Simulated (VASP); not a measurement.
# LiMg3 (Pm-3m) in VASP: further runs

Runs on LiMg3. Level: LDA. Tasks: single point.

All numbers are computed with VASP 6.6.1; they aren't measurements. Logs are shortened: lines on timing, memory, paths and dates and some standing lists are left out, and cuts for length are marked.

## 1. The cell of the first run

Symmetry: Pm-3m, No. 221, cubic system. Conventional cell: a = 4.411 Å, b = 4.411 Å, c = 4.411 Å, α = 90.00°, β = 90.00°, γ = 90.00°. Li (site symmetry m-3m) has 12 Mg at 3.12 Å within 4.1 Å. Within 4.1 Å of Mg (site symmetry 4/mmm) lie 4 Li at 3.12 Å and 8 Mg at 3.12 Å.

## 2. Single point, LDA

INCAR

```
SYSTEM = LiMg3
  ALGO = Normal
  EDIFF = 1E-6
  ENCUT = 750
  GGA_COMPAT = .FALSE.
  ISIF = 2
  ISMEAR = 0
  LASPH = .TRUE.
  LCHARG = .FALSE.
  LREAL = .FALSE.
  LWAVE = .FALSE.
  NBANDS = 12
  NELM = 120
  PREC = Accurate
  SIGMA = 0.1
```

KPOINTS

```
k-points
0
G
  3 3 3
  0 0 0
```

POSCAR

```
LiMg3
1.0
    4.4110690000      0.0000000000      0.0000000000
    0.0000000000      4.4110690000      0.0000000000
    0.0000000000      0.0000000000      4.4110690000
Li Mg
1 3
Direct
    0.0000000000      0.0000000000      0.0000000000
    0.5000000000      0.5000000000      0.0000000000
    0.5000000000      0.0000000000      0.5000000000
    0.0000000000      0.5000000000      0.5000000000
```

Potentials or basis: VASP PAW LDA potentials, release 64 (Li_sv, Mg).

Launch:

```bash
$ cat potpaw_LDA.64/Li_sv/POTCAR potpaw_LDA.64/Mg/POTCAR > POTCAR
$ mpirun -np 1 vasp_std > vasp.out
```

OUTCAR:

```text
SYSTEM = LiMg3
   EDIFF = 1E-6
   ENCUT = 750
   ISIF = 2
   ISMEAR = 0
   LASPH = .TRUE.
   LREAL = .FALSE.
   NELM = 120
   PREC = Accurate

 ion  position               nearest neighbor table
   1  0.000  0.000  0.000-   2 3.12   3 3.12   4 3.12   3 3.12   4 3.12   2 3.12   4 3.12   4 3.12
                             2 3.12   3 3.12   3 3.12   2 3.12
   2  0.500  0.500  0.000-   1 3.12   3 3.12   4 3.12   3 3.12   4 3.12   1 3.12   3 3.12   3 3.12
                             1 3.12   4 3.12   4 3.12   1 3.12
   3  0.500  0.000  0.500-   1 3.12   2 3.12   4 3.12   1 3.12   2 3.12   2 3.12   4 3.12   2 3.12
                             1 3.12   4 3.12   1 3.12   4 3.12
   4  0.000  0.500  0.500-   1 3.12   2 3.12   3 3.12   1 3.12   2 3.12   1 3.12   3 3.12   1 3.12
                             2 3.12   3 3.12   2 3.12   3 3.12

  LATTYP: Found a simple cubic cell.
 ALAT       =     4.4110690000

  Lattice vectors:

 A1 = (   4.4110690000,   0.0000000000,   0.0000000000)
 A2 = (   0.0000000000,   4.4110690000,   0.0000000000)
 A3 = (   0.0000000000,   0.0000000000,   4.4110690000)

Analysis of symmetry for initial positions (statically):
=====================================================================
 Subroutine PRICEL returns:
 Original cell was already a primitive cell.

 Routine SETGRP: Setting up the symmetry group for a
 simple cubic supercell.

 Subroutine GETGRP returns: Found 48 space group operations
 (whereof 48 operations were pure point group operations)
 out of a pool of 48 trial point group operations.

The static configuration has the point symmetry O_h .

Analysis of symmetry for dynamics (positions and initial velocities):
=====================================================================
 Subroutine PRICEL returns:
 Original cell was already a primitive cell.

 Routine SETGRP: Setting up the symmetry group for a
 simple cubic supercell.

 Subroutine GETGRP returns: Found 48 space group operations
 (whereof 48 operations were pure point group operations)
 out of a pool of 48 trial point group operations.

The dynamic configuration has the point symmetry O_h .

 Subroutine INISYM returns: Found 48 space group operations
 (whereof 48 operations are pure point group operations),
 and found     1 'primitive' translations

----------------------------------------------------------------------------------------

                                     Primitive cell

  volume of cell :      85.8285

  direct lattice vectors                    reciprocal lattice vectors
     4.411069000  0.000000000  0.000000000     0.226702416  0.000000000  0.000000000
[... 85 lines left out ...]
   EFERMI_NEDOS =   21; number of points for ismear=-14 and -15
   IALGO  =     38    algorithm
   IMIX   =      4    mixing-type and parameters
     AMIX     =   0.40;   BMIX     =  1.00
     AMIX_MAG =   1.60;   BMIX_MAG =  1.00
  volume/ion in A,a.u.               =      21.46       144.80
  Fermi-wavevector in a.u.,A,eV,Ry     =   0.771990  1.458850  8.108650  0.595969
  Thomas-Fermi vector in A             =   1.873526
   LORBIT       =      0    0 simple, 1 ext, 2 COOP (PROOUT), +10 PAW based schemes
   GGA     = CA    functional components
   LHFCALC =     F    Hartree Fock is set to
   AEXX    =    0.0000 exact exchange contribution
   IVDW    =     0    specifies the selected vdW correction
   LEPSILON=     F    determine dielectric tensor
   LRPA    =     F    only Hartree local field effects (RPA)
 non-spin polarized calculation
 Gauss-broadening in eV      SIGMA  =   0.10
  energy-cutoff  :      750.00
  volume of cell :       85.83
 maximum number of plane-waves:      4020
 NGX is ok and might be reduce to    40

 number of electron       8.9999997 magnetization

 Free energy of the ion-electron system (eV)
  ---------------------------------------------------
  ext. energy  EPLUGINS =         0.00000000
  ---------------------------------------------------
  free energy    TOTEN  =        -7.66252406 eV

  energy without entropy =       -7.65337691  energy(sigma->0) =       -7.65795049

 E-fermi :   2.3913     XC(G=0):  -8.4699

 val. band max:        2.3772298312   @ k =   0.0000   0.0000   0.0000
 cond. band min:       2.9454625547   @ k =   0.3333   0.3333   0.3333
 fundamental gap:      0.5682327235
 Fermi energy:         2.3912676753

 k-point     1 :       0.0000    0.0000    0.0000
  band No.  band energies     occupation
      1     -43.1976      2.00000
      2      -4.2476      2.00000
      3       2.3772      1.15737
      4       2.3772      1.15737
      5       2.3772      1.15737
      6       3.6419      0.00000
      7       3.6419      0.00000
      8       4.3077      0.00000
      9       9.2539      0.00000
     10       9.2540      0.00000
     11       9.2555      0.00000
     12       9.4827      0.00000
[... 31 lines left out ...]
 k-point     4 :       0.3333    0.3333    0.3333
  band No.  band energies     occupation
      1     -43.1975      2.00000
      2      -1.8740      2.00000
      3       0.4694      2.00000
      4       0.4694      2.00000
      5       0.8269      2.00000
      6       2.9455      0.00000
      7       2.9455      0.00000
      8       3.6923      0.00000
      9       5.6009      0.00000
     10      10.2155      0.00000
     11      10.2155      0.00000
     12      10.2158      0.00000

------------------------ aborting loop because EDIFF is reached ----------------------------------------

  FORCE on cell =-STRESS in cart. coord.  units (eV):
  Direction    XX          YY          ZZ          XY          YZ          ZX
  --------------------------------------------------------------------------------------
  -------------------------------------------------------------------------------------
  Total       -0.9365306     -0.9365306     -0.9365306     -0.0000000      0.0000000     -0.0000000
  in kB      -17.4823978    -17.4823978    -17.4823978     -0.0000000      0.0000000     -0.0000000
  external PRESSURE =     -17.4823978 kB  Pullay stress =       0.0000000 kB

 VOLUME and BASIS-vectors are now :
 -----------------------------------------------------------------------------
  energy-cutoff  :      750.00
  volume of cell :       85.83
      direct lattice vectors                 reciprocal lattice vectors
     4.411069000  0.000000000  0.000000000     0.226702416  0.000000000  0.000000000
     0.000000000  4.411069000  0.000000000     0.000000000  0.226702416  0.000000000
     0.000000000  0.000000000  4.411069000     0.000000000  0.000000000  0.226702416

 POSITION                                       TOTAL-FORCE (eV/Angst)
 -----------------------------------------------------------------------------------
      0.00000      0.00000      0.00000         0.000000      0.000000      0.000000
      2.20553      2.20553      0.00000         0.000000      0.000000      0.000000
      2.20553      0.00000      2.20553         0.000000      0.000000      0.000000
      0.00000      2.20553      2.20553         0.000000      0.000000      0.000000
 -----------------------------------------------------------------------------------
    total drift:                               -0.000000     -0.000000      0.000000

  FREE ENERGIE OF THE ION-ELECTRON SYSTEM (eV)
  ---------------------------------------------------
  free  energy   TOTEN  =        -7.6625240570 eV

  energy  without entropy=       -7.6533769137  energy(sigma->0) =       -7.65795049
```

Run time: 7.5 s. Hardware: 1 thread of Intel Xeon 8481C, shared host; peak memory 0.19 GiB.

Results:

* Free energy: -7.6625 eV
* Pressure: -1.7 GPa
* Band gap on the k mesh: zero (an odd number of electrons rules out a gap without spin polarisation)

Caveat: the k points lie up to 0.47 Å⁻¹ apart, too coarse for converged energies and pressures of a metal.

## 3. Single point, LDA

INCAR

```
SYSTEM = LiMg3
  PREC = Accurate
  ENCUT = 750
  EDIFF = 1E-6
  ISMEAR = 0
  SIGMA = 0.1
  LREAL = .False.
  LASPH = .True.
  NELM = 120
  ALGO = Normal
  ISIF = 2
  LWAVE = .False.
  LCHARG = .False.
  GGA = CA
  NBANDS = 12
  GGA_COMPAT = .False.
```

KPOINTS

```
regular mesh
0
Gamma
  4 4 4
  0 0 0
```

POSCAR is that of step 2.

Potentials or basis: VASP PAW LDA potentials, release 64 (Li_sv, Mg).

Launch:

```bash
$ cat potpaw_LDA.64/Li_sv/POTCAR potpaw_LDA.64/Mg/POTCAR > POTCAR
$ mpirun -np 1 vasp_std > vasp.out
```

It took 11 s on 1 thread of Intel Xeon (Emerald Rapids), shared host; peak memory 0.19 GiB.

Results (log left out):

```yaml
Free_energy: -7.6471 eV
Pressure: -2.0 GPa
Band_gap_on_the_k_mesh: zero (an odd number of electrons rules out a gap without spin polarisation)
```

Levels at points of the mesh, in eV from the Fermi level:
```csv
k point,band 1,band 2,band 3,band 4,band 5,band 6,band 7,band 8,band 9,band 10
"(0.00, 0.00, 0.00)",-45.25,-6.29,0.34,0.34,0.34,1.61,1.61,2.26,7.22,7.22
"(0.50, 0.00, 0.00)",-45.25,-4.84,-3.98,2.03,2.03,2.18,2.18,2.48,2.98,4.18
"(0.50, 0.50, 0.00)",-45.25,-3.09,-2.81,-2.81,-1.61,3.50,3.95,4.03,4.03,5.11
"(0.50, 0.50, 0.50)",-45.25,-1.59,-1.05,-1.05,-1.05,-0.82,-0.82,-0.82,1.52,11.93
```

The gap in the log of VASP goes by the Fermi energy; the results here count the filled bands.